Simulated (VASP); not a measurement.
# Al2BAs3 (R-3m) in VASP: relaxation of cell and atoms with PBE

Aim: the relaxation of cell and atoms of Al2BAs3 with PBE.

All numbers are computed with VASP 6.6.1; they aren't measurements. Logs are shortened: lines on timing, memory, paths and dates and some standing lists are left out, and cuts for length are marked.

## 1. The cell of the first run

It takes space group R-3m (No. 166, trigonal). The conventional cell has a = 5.496 Å, b = 5.496 Å, c = 12.053 Å, α = 90.00°, β = 90.00°, γ = 120.00°. Within 3.9 Å of Al (site symmetry 3m) lie 9 As at 2.93 to 3.16 Å and 4 Al at 3.11 to 3.30 Å and 3 B at 3.21 Å. B (site symmetry -3m) has 6 As at 2.56 Å and 6 Al at 3.21 Å within 3.4 Å. Within 3.4 Å of As (site symmetry 2/m) lie 2 B at 2.56 Å and 4 As at 2.75 Å and 6 Al at 2.93 to 3.16 Å.

The cell was generated, and may not be a known phase.

## 2. Relaxation of cell and atoms, PBE

The input, INCAR:

```
SYSTEM = Al2BAs3
ALGO = Normal
EDIFF = 1E-7
EDIFFG = -0.01
ENCUT = 600
GGA = PE
IBRION = 2
ISIF = 3
ISMEAR = 0
LASPH = .TRUE.
LCHARG = .FALSE.
LREAL = .FALSE.
LWAVE = .FALSE.
NELM = 100
NSW = 100
PREC = Accurate
SIGMA = 0.1
```

The input, KPOINTS:

```
k-points
0
G
  12 12 12
  0 0 0
```

The input, POSCAR:

```
Al2BAs3
1.0
    2.7480969600      1.5866145200      4.0176077300
   -2.7480969600      1.5866145200      4.0176077300
    0.0000000000     -3.1732290400      4.0176077300
Al B As
2 1 3
Direct
    0.3711514800      0.3711514800      0.3711514800
    0.6288485200      0.6288485200      0.6288485200
    0.0000000000      0.0000000000      0.0000000000
    0.5000000000      0.0000000000      0.0000000000
    0.0000000000      0.5000000000      0.0000000000
    0.0000000000      0.0000000000      0.5000000000
```

Potentials or basis: VASP PAW PBE potentials, release 64 (Al, B, As).

Command:

```
$ cat potpaw_PBE.64/Al/POTCAR potpaw_PBE.64/B/POTCAR potpaw_PBE.64/As/POTCAR > POTCAR
$ mpirun -np 1 vasp_std > vasp.out
```

OUTCAR:

```text
SYSTEM = Al2BAs3
   EDIFF = 1E-7
   EDIFFG = -0.01
   ENCUT = 600
   GGA = PE
   IBRION = 2
   ISIF = 3
   ISMEAR = 0
   LASPH = .TRUE.
   LREAL = .FALSE.
   NELM = 100
   NSW = 100
   PREC = Accurate

 ion  position               nearest neighbor table
   1  0.371  0.371  0.371-   4 2.93   5 2.93   6 2.93   2 3.11   2 3.30   2 3.30   2 3.30
   2  0.629  0.629  0.629-   4 2.93   5 2.93   6 2.93   1 3.11   1 3.30   1 3.30   1 3.30
   3  0.000  0.000  0.000-
   4  0.500  0.000  0.000-   5 2.75   5 2.75   6 2.75   6 2.75   1 2.93   2 2.93
   5  0.000  0.500  0.000-   4 2.75   4 2.75   6 2.75   6 2.75   1 2.93   2 2.93
   6  0.000  0.000  0.500-   4 2.75   5 2.75   5 2.75   4 2.75   1 2.93   2 2.93

  LATTYP: Found a trigonal (rhomboedric) cell.
 ALAT       =     5.1196244402
 COS(alpha) =     0.4237407738

  Lattice vectors:

 A1 = (   2.7480969600,   1.5866145200,   4.0176077300)
 A2 = (  -2.7480969600,   1.5866145200,   4.0176077300)
 A3 = (   0.0000000000,  -3.1732290400,   4.0176077300)

Analysis of symmetry for initial positions (statically):
=====================================================================
 Subroutine PRICEL returns:
 Original cell was already a primitive cell.

 Routine SETGRP: Setting up the symmetry group for a
 trigonal (rhombohedral) supercell.

 Subroutine GETGRP returns: Found 12 space group operations
 (whereof 12 operations were pure point group operations)
 out of a pool of 12 trial point group operations.

The static configuration has the point symmetry D_3d.

Analysis of symmetry for dynamics (positions and initial velocities):
=====================================================================
 Subroutine PRICEL returns:
 Original cell was already a primitive cell.

 Routine SETGRP: Setting up the symmetry group for a
 trigonal (rhombohedral) supercell.

 Subroutine GETGRP returns: Found 12 space group operations
 (whereof 12 operations were pure point group operations)
 out of a pool of 12 trial point group operations.

The dynamic configuration has the point symmetry D_3d.

 Subroutine INISYM returns: Found 12 space group operations
 (whereof 12 operations are pure point group operations),
 and found     1 'primitive' translations

----------------------------------------------------------------------------------------

                                     Primitive cell

  volume of cell :     105.1047

  direct lattice vectors                    reciprocal lattice vectors
     2.748096960  1.586614520  4.017607730     0.181944090  0.105045469  0.082968113
    -2.748096960  1.586614520  4.017607730    -0.181944090  0.105045469  0.082968113
     0.000000000 -3.173229040  4.017607730     0.000000000 -0.210090938  0.082968113

  length of vectors
     5.119624440  5.119624440  5.119624441     0.225880301  0.225880301  0.225880301

  position of ions in fractional coordinates (direct lattice)
     0.371151480  0.371151480  0.371151480
     0.628848520  0.628848520  0.628848520
     0.000000000  0.000000000  0.000000000
     0.500000000  1.000000000  1.000000000
     1.000000000  0.500000000  1.000000000
     1.000000000  1.000000000  0.500000000

  ion indices of the primitive-cell ions
   primitive index   ion index
                 1           1
                 2           2
                 3           3
                 4           4
                 5           5
                 6           6

----------------------------------------------------------------------------------------

 KPOINTS: k-points

Automatic generation of k-mesh.
 Grid dimensions read from file:
 generate k-points for:   12   12   12

 Generating k-lattice:

  Cartesian coordinates                     Fractional coordinates (reciprocal lattice)
     0.015162007  0.008753789  0.006914009     0.083333333 -0.000000000  0.000000000
    -0.015162007  0.008753789  0.006914009    -0.000000000  0.083333333  0.000000000
     0.000000000 -0.017507578  0.006914009     0.000000000  0.000000000  0.083333333

  Length of vectors
     0.018823358  0.018823358  0.018823358

  Shift w.r.t. Gamma in fractional coordinates (k-lattice)
     0.000000000  0.000000000  0.000000000

 Subroutine IBZKPT returns following result:
 ===========================================

 Found    189 irreducible k-points:

 Following reciprocal coordinates:
            Coordinates               Weight
  0.000000  0.000000  0.000000      1.000000
  0.083333 -0.000000  0.000000      6.000000
  0.166667  0.000000  0.000000      6.000000
  0.250000 -0.000000 -0.000000      6.000000
  0.333333  0.000000  0.000000      6.000000
  0.416667 -0.000000  0.000000      6.000000
[... 16 lines left out ...]
  0.500000  0.166667  0.000000     12.000000
 -0.416667  0.166667 -0.000000     12.000000
 [... further k-points ...]
   k-points           NKPTS =    189   k-points in BZ     NKDIM =    189   number of bands    NBANDS=     16
   number of dos      NEDOS =    301   number of ions     NIONS =      6
   total plane-waves  NPLWV =  74088
   dimension x,y,z NGX =    42 NGY =   42 NGZ =   42
   dimension x,y,z NGXF=    84 NGYF=   84 NGZF=   84
   ions per type =               2   1   3
   NGX,Y,Z   is equivalent  to a cutoff of  13.64, 13.64, 13.64 a.u.
   NGXF,Y,Z  is equivalent  to a cutoff of  27.28, 27.28, 27.28 a.u.
 SYSTEM =  Al2BAs3
   PREC   = accura    normal or accurate (medium, high low for compatibility)
   ISTART =      0    job   : 0-new  1-cont  2-samecut
   ICHARG =      2    charge: 1-file 2-atom 10-const
   ISPIN  =      1    spin polarized calculation?
   LNONCOLLINEAR =      F non collinear calculations
   LSORBIT =      F    spin-orbit coupling
   LASPH  =      T    aspherical Exc in radial PAW
   ENCUT  =  600.0 eV  44.10 Ry    6.64 a.u.  10.23 10.23 10.23*2*pi/ulx,y,z
   NELM   =    100;   NELMIN=  2; NELMDL= -5     # of ELM steps
   EDIFF  = 0.1E-06   stopping-criterion for ELM
   LREAL  =      F    real-space projection
   EDIFFG = -.1E-01   stopping-criterion for IOM
   NSW    =    100    number of steps for IOM
   IBRION =      2    ionic relax: 0-MD 1-quasi-New 2-CG
   NFREE  =      1    steps in history (QN), initial steepest desc. (CG)
   ISIF   =      3    stress and relaxation
   ISYM   =      2    0-nonsym 1-usesym 2-fastsym
   POTIM  = 0.5000    time-step for ionic-motion
   TEBEG  =    0.0;   TEEND  =   0.0 temperature during run
   PSTRESS=    0.0 pullay stress
   NELECT =      24.0000    total number of electrons
   NUPDOWN=      -1.0000    fix difference up-down
   EMIN   =  10.00;   EMAX   =-10.00  energy-range for DOS
   EFERMI =   0.00;   METHOD = LEGACY
   ISMEAR =     0;   SIGMA  =   0.10  broadening in eV -4-tet -1-fermi 0-gaus
   EFERMI_NEDOS =   21; number of points for ismear=-14 and -15
   IALGO  =     38    algorithm
   IMIX   =      4    mixing-type and parameters
     AMIX     =   0.40;   BMIX     =  1.00
     AMIX_MAG =   1.60;   BMIX_MAG =  1.00
  volume/ion in A,a.u.               =      17.52       118.21
  Fermi-wavevector in a.u.,A,eV,Ry     =   1.000625  1.890906 13.622827  1.001250
  Thomas-Fermi vector in A             =   2.132993
   LORBIT       =      0    0 simple, 1 ext, 2 COOP (PROOUT), +10 PAW based schemes
   GGA     = PE    functional components
   LHFCALC =     F    Hartree Fock is set to
   AEXX    =    0.0000 exact exchange contribution
   IVDW    =     0    specifies the selected vdW correction
   LEPSILON=     F    determine dielectric tensor
   LRPA    =     F    only Hartree local field effects (RPA)
 conjugate gradient relaxation of ions
 non-spin polarized calculation
 Gauss-broadening in eV      SIGMA  =   0.10
  energy-cutoff  :      600.00
  volume of cell :      105.10
 maximum number of plane-waves:      3529
 NGX is ok and might be reduce to    42

--------------------------------------- Ionic step        1  -------------------------------------------

 number of electron      23.9999998 magnetization

 Free energy of the ion-electron system (eV)
  ---------------------------------------------------
  ext. energy  EPLUGINS =         0.00000000
  ---------------------------------------------------
  free energy    TOTEN  =       -23.74940487 eV

  energy without entropy =      -23.73889270  energy(sigma->0) =      -23.74414878

------------------------ aborting loop because EDIFF is reached ----------------------------------------

  FORCE on cell =-STRESS in cart. coord.  units (eV):
  Direction    XX          YY          ZZ          XY          YZ          ZX
  --------------------------------------------------------------------------------------
  -------------------------------------------------------------------------------------
  Total        1.8290050      1.8290050     -3.5458375      0.0000000      0.0000000      0.0000000
  in kB       27.8806709     27.8806709    -54.0514252      0.0000000      0.0000000      0.0000000
  external PRESSURE =       0.5699722 kB  Pullay stress =       0.0000000 kB
[... 101 lines left out ...]
  FREE ENERGIE OF THE ION-ELECTRON SYSTEM (eV)
  ---------------------------------------------------
  free  energy   TOTEN  =       -24.3483397678 eV

  energy  without entropy=      -24.3321795791  energy(sigma->0) =      -24.34025967

[... ionic steps 4 to 9 ...]

--------------------------------------- Ionic step       10  -------------------------------------------

 number of electron      24.0000001 magnetization

------------------------ aborting loop because EDIFF is reached ----------------------------------------
[... 75 lines left out ...]
--------------------------------------- Ionic step       12  -------------------------------------------

 number of electron      24.0000000 magnetization

 Free energy of the ion-electron system (eV)
  ---------------------------------------------------
  ext. energy  EPLUGINS =         0.00000000
  ---------------------------------------------------
  free energy    TOTEN  =       -25.07348227 eV

  energy without entropy =      -25.05748434  energy(sigma->0) =      -25.06548331

 E-fermi :   6.0387     XC(G=0): -10.2420

 val. band max:        6.0342773359   @ k =   0.4167   0.3333   0.0833
 cond. band min:       6.0387167784   @ k =   0.4167   0.4167   0.1667
 fundamental gap:      0.0044394425
 Fermi energy:         6.0386777970

 k-point     1 :       0.0000    0.0000    0.0000
  band No.  band energies     occupation
      1      -7.9293      2.00000
      2      -3.6627      2.00000
      3      -3.6627      2.00000
      4      -1.1096      2.00000
      5       0.6762      2.00000
      6       0.7336      2.00000
[... 433 lines left out ...]
      3      -3.8760      2.00000
      4      -0.3912      2.00000
      5       0.5865      2.00000
      6       0.9509      2.00000
[... 8 lines left out ...]
     15       7.5357      0.00000
     16       8.8664      0.00000

 [... further k-points ...]
[... 5 lines left out ...]
  --------------------------------------------------------------------------------------
  -------------------------------------------------------------------------------------
  Total        0.0092847      0.0092847      0.0532078      0.0000000      0.0000000      0.0000000
  in kB        0.1408360      0.1408360      0.8070916      0.0000000      0.0000000      0.0000000
  external PRESSURE =       0.3629212 kB  Pullay stress =       0.0000000 kB
[... 21 lines left out ...]
  FREE ENERGIE OF THE ION-ELECTRON SYSTEM (eV)
  ---------------------------------------------------
  free  energy   TOTEN  =       -25.0734822707 eV

  energy  without entropy=      -25.0574843447  energy(sigma->0) =      -25.06548331

 reached required accuracy - stopping structural energy minimisation
```

Run time: 55 min. Hardware: 1 thread of Intel Xeon Platinum 8488C (Sapphire Rapids), shared host; peak memory 0.57 GiB.

What came out:

- Free energy: -25.0735 eV
- Relaxed volume: 17.60 Å³/atom
- Relaxed cell: a = 4.753 Å, b = 4.753 Å, c = 4.753 Å, α = 83.83°, β = 83.83°, γ = 83.83°
- Space group after relaxing (to 0.1 Å): R-3m (No. 166)
- Energy gained by relaxing: 220.7 meV/atom
- Ionic steps: 12
- Pressure after relaxing: 0.0 GPa
- Largest force after relaxing: 0.008 eV/Å
- Band gap on the k mesh: zero (bands 12 and 13 overlap by 2.58 eV)

Forces on the atoms (eV/Å):
```
Al   0.000  0.000 -0.008
Al   0.000  0.000  0.008
B    0.000  0.000  0.000
As   0.000  0.000  0.000
As   0.000  0.000  0.000
As   0.000  0.000  0.000
```

The path:
```csv
step,energy change (eV),largest force (eV/Å),pressure (GPa),volume (Å³)
1,0.0000,0.1064,0.06,105.10
2,-0.1511,0.1527,-0.38,105.13
3,-0.5989,0.1218,-0.80,104.40
4,-0.6282,4.1664,7.72,98.86
5,-0.8595,0.0917,-0.25,103.47
6,-1.1474,1.2901,1.69,101.56
7,-1.2746,0.8889,0.81,103.73
8,-1.2966,0.6581,0.52,105.22
9,-1.3233,0.0767,-0.25,105.97
10,-1.3240,0.0154,-0.15,105.86
11,-1.3240,0.0265,-0.14,105.85
12,-1.3241,0.0079,0.04,105.62
```

Final structure:
```yaml
crystal:
  lattice:
    - [3.17512, 1.83316, 3.02448]
    - [-3.17512, 1.83316, 3.02448]
    - [0.00000, -3.66632, 3.02448]
  atoms:
    - { symbol: Al, position: [0.36286, 0.36286, 0.36286] }
    - { symbol: Al, position: [0.63714, 0.63714, 0.63714] }
    - { symbol: B, position: [0.00000, 0.00000, 0.00000] }
    - { symbol: As, position: [0.50000, 0.00000, 0.00000] }
    - { symbol: As, position: [0.00000, 0.50000, 0.00000] }
    - { symbol: As, position: [0.00000, 0.00000, 0.50000] }
```
